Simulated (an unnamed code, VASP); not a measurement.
## TlCl in VASP and in the unnamed code

File INCAR:

```
SYSTEM = TlCl
  PREC = Accurate
  ENCUT = 500
  EDIFF = 1E-6
  ISMEAR = -1
  SIGMA = 0.02
  LREAL = .FALSE.
  LASPH = .TRUE.
  NELM = 120
  ALGO = Normal
  ISIF = 2
  LWAVE = .FALSE.
  LCHARG = .TRUE.
  GGA = PE
  LELF = .TRUE.
  LVHAR = .TRUE.
  NBANDS = 17
  GGA_COMPAT = .FALSE.
```

The input KPOINTS:

```
regular mesh
0
G
  6 6 6
  0 0 0
```

The input POSCAR:

```
TlCl
1.0
    3.9000000000      0.0000000000      0.0000000000
    0.0000000000      3.9000000000      0.0000000000
    0.0000000000      0.0000000000      3.9000000000
Tl Cl
1 1
Direct
    0.0000000000      0.0000000000      0.0000000000
    0.5000000000      0.5000000000      0.5000000000
```

Input for the unnamed code:

```yaml
crystal:
  lattice:
    - [3.9, 0, 0]
    - [0, 3.9, 0]
    - [0, 0, 3.9]
  atoms:
    - { symbol: Tl, position: [0, 0, 0] }
    - { symbol: Cl, position: [0.5, 0.5, 0.5] }
kpoints:
  mp_grid: { grid: [6, 6, 6] }
hamiltonian:
  xc: pbe
  pseudopotentials:
    kind: paw
    paw:
      Cl: "pseudopotentials/pbe/paw/dft_paw_generated_hard_1/Cl.paw"
      Tl: "pseudopotentials/pbe/paw/dft_paw_generated_hard_1/Tl.paw"
scf:
  occupations: { method: fermi_dirac, width: 0.02 }
  convergence: { dr2_threshold: "1e-10 eV" }
  max_iter: 300
  n_bands: 30
output:
  forces: true
  stress: true
  eigenvalues: true
```

Alike in both runs: task single point; functional PBE; k mesh 6 × 6 × 6; occupations fermi-dirac, width 0.02 eV; no spin polarisation.

|  | VASP | unnamed code |
| --- | --- | --- |
| version | VASP 6.6.1 | unnamed-code development build |
| potentials or method | VASP PAW PBE potentials, release 64 (Tl_d, Cl), cutoff 500 eV | plane waves, PAW datasets (generated hard set |
| valence electrons in the cell | 20 | 28 |

```tsv
	VASP	unnamed code	unnamed code less VASP
gap on the k mesh at the Fermi level (eV)	2.20	2.20	-0.001
```

With one functional, cell and mesh, what is left measures potentials, basis and numerics. VASP's potentials hold 20 valence electrons a cell and the unnamed code's 28, so a difference there can come from the potentials and not from the codes.

Neither program's run includes spin-orbit coupling.

Launch command: `mpirun -np 1 vasp_std > vasp.out`.
